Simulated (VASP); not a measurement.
# Na (Im-3m) in VASP: relaxation of cell and atoms with PBE

Aim: the relaxation of cell and atoms of Na with PBE.

Everything below comes from runs of VASP 6.6.1. Logs are shortened: lines on timing, memory, paths and dates and some standing lists are left out, and cuts for length are marked.

### 1 The cell of the first run

Symmetry: Im-3m, No. 229, cubic system. Conventional cell: a = 4.022 Å, b = 4.022 Å, c = 4.022 Å, α = 90.00°, β = 90.00°, γ = 90.00°. Na (site symmetry m-3m) has 14 Na at 3.48 to 4.02 Å within 4.6 Å.

### 2 Relaxation of cell and atoms, PBE

The input, INCAR:

```
SYSTEM = Na
  PREC = Accurate
  ENCUT = 500
  EDIFF = 1E-7
  ISMEAR = -1
  SIGMA = 0.08
  LREAL = .False.
  LASPH = .True.
  NELM = 120
  ALGO = Normal
  ISIF = 3
  LWAVE = .False.
  LCHARG = .False.
  GGA = PE
  IBRION = 2
  NSW = 100
  EDIFFG = -0.005
  GGA_COMPAT = .False.
  NELMIN = 4
```

The input, KPOINTS:

```
Automatic mesh
0
Gamma
  13 13 13
  0 0 0
```

The input, POSCAR:

```
Na
1.0
   -2.0111349094      2.0111349094      2.0111349094
    2.0111349094     -2.0111349094      2.0111349094
    2.0111349094      2.0111349094     -2.0111349094
Na
1
Direct
    0.0000000000      0.0000000000      0.0000000000
```

Potentials or basis: VASP PAW PBE potentials, release 64 (Na_pv).

On the command line:

```bash
$ cat potpaw_PBE.64/Na_pv/POTCAR > POTCAR
$ mpirun -np 1 vasp_std > vasp.out
```

OUTCAR:

```text
SYSTEM = Na
   PREC = Accurate
   ENCUT = 500
   EDIFF = 1E-7
   ISMEAR = -1
   LREAL = .False.
   LASPH = .True.
   NELM = 120
   ISIF = 3
   GGA = PE
   IBRION = 2
   NSW = 100
   EDIFFG = -0.005
   NELMIN = 4

 ion  position               nearest neighbor table
   1  0.000  0.000  0.000-

  LATTYP: Found a body centered cubic cell.
 ALAT       =     4.0222698188

  Lattice vectors:

 A1 = (  -2.0111349094,   2.0111349094,   2.0111349094)
 A2 = (   2.0111349094,  -2.0111349094,   2.0111349094)
 A3 = (   2.0111349094,   2.0111349094,  -2.0111349094)

Analysis of symmetry for initial positions (statically):
=====================================================================
 Subroutine PRICEL returns:
 Original cell was already a primitive cell.

 Routine SETGRP: Setting up the symmetry group for a
 body centered cubic supercell.

 Subroutine GETGRP returns: Found 48 space group operations
 (whereof 48 operations were pure point group operations)
 out of a pool of 48 trial point group operations.

The static configuration has the point symmetry O_h .

Analysis of symmetry for dynamics (positions and initial velocities):
=====================================================================
 Subroutine PRICEL returns:
 Original cell was already a primitive cell.

 Routine SETGRP: Setting up the symmetry group for a
 body centered cubic supercell.

 Subroutine GETGRP returns: Found 48 space group operations
 (whereof 48 operations were pure point group operations)
 out of a pool of 48 trial point group operations.

The dynamic configuration has the point symmetry O_h .

 Subroutine INISYM returns: Found 48 space group operations
 (whereof 48 operations are pure point group operations),
 and found     1 'primitive' translations

----------------------------------------------------------------------------------------

                                     Primitive cell

  volume of cell :      32.5375

  direct lattice vectors                    reciprocal lattice vectors
    -2.011134909  2.011134909  2.011134909     0.000000000  0.248615843  0.248615843
     2.011134909 -2.011134909  2.011134909     0.248615843  0.000000000  0.248615843
     2.011134909  2.011134909 -2.011134909     0.248615843  0.248615843  0.000000000

  length of vectors
     3.483387844  3.483387844  3.483387844     0.351595896  0.351595896  0.351595896

  position of ions in fractional coordinates (direct lattice)
     0.000000000  0.000000000  0.000000000

  ion indices of the primitive-cell ions
   primitive index   ion index
                 1           1

----------------------------------------------------------------------------------------

 KPOINTS: Automatic mesh

Automatic generation of k-mesh.
 Grid dimensions read from file:
 generate k-points for:   13   13   13

 Generating k-lattice:

  Cartesian coordinates                     Fractional coordinates (reciprocal lattice)
     0.000000000  0.019124296  0.019124296     0.076923077  0.000000000  0.000000000
     0.019124296  0.000000000  0.019124296     0.000000000  0.076923077  0.000000000
     0.019124296  0.019124296  0.000000000     0.000000000  0.000000000  0.076923077

  Length of vectors
     0.027045838  0.027045838  0.027045838

  Shift w.r.t. Gamma in fractional coordinates (k-lattice)
     0.000000000  0.000000000  0.000000000

 Subroutine IBZKPT returns following result:
 ===========================================

 Found     84 irreducible k-points:

 Following reciprocal coordinates:
            Coordinates               Weight
  0.000000  0.000000  0.000000      1.000000
  0.076923  0.000000  0.000000     12.000000
  0.153846  0.000000  0.000000     12.000000
  0.230769  0.000000  0.000000     12.000000
  0.307692  0.000000  0.000000     12.000000
  0.384615  0.000000  0.000000     12.000000
[... 16 lines left out ...]
  0.153846  0.076923  0.076923     24.000000
  0.230769  0.076923  0.076923     24.000000
 [... further k-points ...]
   k-points           NKPTS =     84   k-points in BZ     NKDIM =     84   number of bands    NBANDS=      7
   number of dos      NEDOS =    301   number of ions     NIONS =      1
   total plane-waves  NPLWV =  21952
   dimension x,y,z NGX =    28 NGY =   28 NGZ =   28
   dimension x,y,z NGXF=    56 NGYF=   56 NGZF=   56
   ions per type =               1
   NGX,Y,Z   is equivalent  to a cutoff of  13.36, 13.36, 13.36 a.u.
   NGXF,Y,Z  is equivalent  to a cutoff of  26.73, 26.73, 26.73 a.u.
 SYSTEM =  Na
   PREC   = accura    normal or accurate (medium, high low for compatibility)
   ISTART =      0    job   : 0-new  1-cont  2-samecut
   ICHARG =      2    charge: 1-file 2-atom 10-const
   ISPIN  =      1    spin polarized calculation?
   LNONCOLLINEAR =      F non collinear calculations
   LSORBIT =      F    spin-orbit coupling
   LASPH  =      T    aspherical Exc in radial PAW
   ENCUT  =  500.0 eV  36.75 Ry    6.06 a.u.   6.35  6.35  6.35*2*pi/ulx,y,z
   NELM   =    120;   NELMIN=  4; NELMDL= -5     # of ELM steps
   EDIFF  = 0.1E-06   stopping-criterion for ELM
   LREAL  =      F    real-space projection
   EDIFFG = -.5E-02   stopping-criterion for IOM
   NSW    =    100    number of steps for IOM
   IBRION =      2    ionic relax: 0-MD 1-quasi-New 2-CG
   NFREE  =      1    steps in history (QN), initial steepest desc. (CG)
   ISIF   =      3    stress and relaxation
   ISYM   =      2    0-nonsym 1-usesym 2-fastsym
   POTIM  = 0.5000    time-step for ionic-motion
   TEBEG  =    0.0;   TEEND  =   0.0 temperature during run
   PSTRESS=    0.0 pullay stress
   NELECT =       7.0000    total number of electrons
   NUPDOWN=      -1.0000    fix difference up-down
   EMIN   =  10.00;   EMAX   =-10.00  energy-range for DOS
   EFERMI =   0.00;   METHOD = LEGACY
   ISMEAR =    -1;   SIGMA  =   0.08  broadening in eV -4-tet -1-fermi 0-gaus
   EFERMI_NEDOS =   21; number of points for ismear=-14 and -15
   IALGO  =     38    algorithm
   IMIX   =      4    mixing-type and parameters
     AMIX     =   0.40;   BMIX     =  1.00
     AMIX_MAG =   1.60;   BMIX_MAG =  1.00
  volume/ion in A,a.u.               =      32.54       219.57
  Fermi-wavevector in a.u.,A,eV,Ry     =   0.980949  1.853724 13.092348  0.962260
  Thomas-Fermi vector in A             =   2.111918
   LORBIT       =      0    0 simple, 1 ext, 2 COOP (PROOUT), +10 PAW based schemes
   GGA     = PE    functional components
   LHFCALC =     F    Hartree Fock is set to
   AEXX    =    0.0000 exact exchange contribution
   IVDW    =     0    specifies the selected vdW correction
   LEPSILON=     F    determine dielectric tensor
   LRPA    =     F    only Hartree local field effects (RPA)
 conjugate gradient relaxation of ions
 non-spin polarized calculation
  energy-cutoff  :      500.00
  volume of cell :       32.54
 maximum number of plane-waves:       844
 NGX is ok and might be reduce to    28

--------------------------------------- Ionic step        1  -------------------------------------------

 number of electron       7.0000009 magnetization

 Free energy of the ion-electron system (eV)
  ---------------------------------------------------
  ext. energy  EPLUGINS =         0.00000000
  ---------------------------------------------------
  free energy    TOTEN  =        -1.29932269 eV

  energy without entropy =       -1.28937772  energy(sigma->0) =       -1.29435021

------------------------ aborting loop because EDIFF is reached ----------------------------------------

  FORCE on cell =-STRESS in cart. coord.  units (eV):
  Direction    XX          YY          ZZ          XY          YZ          ZX
  --------------------------------------------------------------------------------------
  -------------------------------------------------------------------------------------
  Total        0.2458441      0.2458441      0.2458441      0.0000000      0.0000000     -0.0000000
  in kB       12.1056142     12.1056142     12.1056142      0.0000000      0.0000000     -0.0000000
  external PRESSURE =      12.1056142 kB  Pullay stress =       0.0000000 kB
[... 90 lines left out ...]
  energy  without entropy=       -1.3032892744  energy(sigma->0) =       -1.30853028

--------------------------------------- Ionic step        4  -------------------------------------------

 number of electron       7.0000000 magnetization

 Free energy of the ion-electron system (eV)
  ---------------------------------------------------
  ext. energy  EPLUGINS =         0.00000000
  ---------------------------------------------------
  free energy    TOTEN  =        -1.31397880 eV

  energy without entropy =       -1.30342527  energy(sigma->0) =       -1.30870204

 E-fermi :   0.3879     XC(G=0):  -6.5348

 val. band max:        0.3240406215   @ k =  -0.3077   0.3077   0.3077
 cond. band min:       0.4182035342   @ k =  -0.3846   0.4615   0.0769
 fundamental gap:      0.0941629127
 Fermi energy:         0.3879223711

 k-point     1 :       0.0000    0.0000    0.0000
  band No.  band energies     occupation
      1     -24.5274      2.00000
      2     -24.5274      2.00000
      3     -24.5274      2.00000
      4      -2.9402      2.00000
      5      12.1762      0.00000
      6      12.1762      0.00000
      7      12.1762      0.00000
[... 221 lines left out ...]
 k-point    24 :       0.2308    0.0769    0.0769
  band No.  band energies     occupation
      1     -24.5538      2.00000
      2     -24.5357      2.00000
      3     -24.5294      2.00000
      4      -1.0789      2.00000
      5       5.2581      0.00000
      6       7.3944      0.00000
      7       8.5116      0.00000

 [... further k-points ...]

------------------------ aborting loop because EDIFF is reached ----------------------------------------

  FORCE on cell =-STRESS in cart. coord.  units (eV):
  Direction    XX          YY          ZZ          XY          YZ          ZX
  --------------------------------------------------------------------------------------
  -------------------------------------------------------------------------------------
  Total        0.0030868      0.0030868      0.0030868      0.0000000     -0.0000000      0.0000000
  in kB        0.1350555      0.1350555      0.1350555      0.0000000     -0.0000000      0.0000000
  external PRESSURE =       0.1350555 kB  Pullay stress =       0.0000000 kB
[... 16 lines left out ...]
  FREE ENERGIE OF THE ION-ELECTRON SYSTEM (eV)
  ---------------------------------------------------
  free  energy   TOTEN  =        -1.3139788031 eV

  energy  without entropy=       -1.3034252683  energy(sigma->0) =       -1.30870204

 reached required accuracy - stopping structural energy minimisation
```

It took 60 s on 1 thread of Intel Xeon 8259CL, shared host; peak memory 0.15 GiB.

What came out:

- Free energy: -1.3140 eV
- Relaxed volume: 36.62 Å³/atom
- Relaxed cell: a = 3.623 Å, b = 3.623 Å, c = 3.623 Å, α = 109.47°, β = 109.47°, γ = 109.47°
- Space group after relaxing (to 0.1 Å): Im-3m (No. 229)
- Energy gained by relaxing: 14.7 meV/atom
- Ionic steps: 4
- Pressure after relaxing: 0.0 GPa
- Band gap on the k mesh: zero (an odd number of electrons rules out a gap without spin polarisation)

Step by step:
```
step  energy change (eV)  largest force (eV/Å)  pressure (GPa)  volume (Å³)
   1              0.0000                0.0000            1.21        32.54
   2             -0.0075                0.0000            0.83        33.71
   3             -0.0144                0.0000            0.13        36.13
   4             -0.0147                0.0000            0.01        36.62
```

Final structure:
```
CELL_PARAMETERS angstrom
-2.09194 2.09194 2.09194
2.09194 -2.09194 2.09194
2.09194 2.09194 -2.09194
ATOMIC_POSITIONS crystal
Na 0.00000 0.00000 0.00000
```

The gap in the log of VASP goes by the Fermi energy; the results here count the filled bands.